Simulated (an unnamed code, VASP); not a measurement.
## One calculation of TiTe2, two programs

INCAR

```
  PREC = Accurate
  ENCUT = 520
  EDIFF = 1E-6
  ISMEAR = 0
  SIGMA = 0.1
  LREAL = F
  LASPH = T
  NELM = 60
  ALGO = Normal
  ISIF = 2
  LWAVE = F
  LCHARG = F
  GGA = PE
  NBANDS = 33
```

KPOINTS

```
Automatic mesh
0
Gamma
  4 4 4
```

The input POSCAR:

```
TiTe2
1.0
    6.1594045135      0.0000000000      0.0000000000
    0.0000000000      6.1594045135      0.0000000000
    0.0000000000      0.0000000000      4.0862047985
Ti Te
2 4
Direct
    0.0000000000      0.0000000000      0.0000000000
    0.5000000000      0.5000000000      0.5000000000
    0.1948153572      0.8051846428      0.5000000000
    0.3051846428      0.3051846428      0.0000000000
    0.6948153572      0.6948153572      0.0000000000
    0.8051846428      0.1948153572      0.5000000000
```

Input for the unnamed code:

```yaml
crystal:
  lattice:
    - [6.1594045135, 0.0, 0.0]
    - [0.0, 6.1594045135, 0.0]
    - [0.0, 0.0, 4.0862047985]
  atoms:
    - { symbol: Ti, position: [0.0, 0.0, 0.0] }
    - { symbol: Ti, position: [0.5, 0.5, 0.5] }
    - { symbol: Te, position: [0.1948153572, 0.8051846428, 0.5] }
    - { symbol: Te, position: [0.3051846428, 0.3051846428, 0.0] }
    - { symbol: Te, position: [0.6948153572, 0.6948153572, 0.0] }
    - { symbol: Te, position: [0.8051846428, 0.1948153572, 0.5] }
basis:
  ecutwfc: 420
kpoints:
  mp_grid: { grid: [4, 4, 4] }
hamiltonian:
  xc: pbe
scf:
  occupations: { method: gaussian, width: 0.1 }
output:
  forces: true
  stress: true
  eigenvalues: true
```

Alike in both runs: task single point; functional PBE; k mesh 4 × 4 × 4; occupations gaussian, width 0.1 eV; no spin polarisation.

```csv
,VASP,unnamed code
version,VASP 6.6.1,unnamed code
potentials or method,"VASP PAW PBE potentials, release 64 (Ti_sv, Te)","scalar-relativistic, plane waves, PAW"
plane-wave cutoff (eV),520,420
valence electrons in the cell,48,88
```

The unnamed code gave:

```
gap on the k mesh at the Fermi level (eV)                     : none
pressure (GPa)                                                : 9.3
traceless stress, the component that is largest in VASP (GPa) : -4.17
rms of the force components (eV/Å)                            : 0.249
```

What did VASP give for the same quantities?

gap on the k mesh at the Fermi level (eV): none; pressure (GPa): 9.3; traceless stress, the component that is largest in VASP (GPa): -4.18; rms of the force components (eV/Å): 0.249.

Atom by atom the forces differ by 0.001 eV/Å (rms over components). A gap of «none» marks a metal or a gap that the smearing closes. VASP's potentials hold 48 valence electrons a cell and the unnamed code's 88, so a difference there can come from the potentials and not from the codes.

The k mesh is coarse, so the values compare programs but aren't converged. Neither program's run includes spin-orbit coupling.

Cost of the runs:

|  | unnamed code | VASP |
| --- | --- | --- |
| wall time | 7.8 s | not given |
| run on | 1 thread | 1 core |
| processor | Arm Neoverse V2 | Intel Xeon 6975P-C (Granite Rapids) |
| launch command | `dft run input.yaml --threads 1 --pin off --max-ram 2560MiB --backend cpu --events-out ev --progress --plain --runs-dir out` | `mpirun -np 1 vasp_std > vasp.out` |

Each run was timed once on a shared host, so it is rough. A run may also have computed things that aren't shown. The unnamed code was a development build.
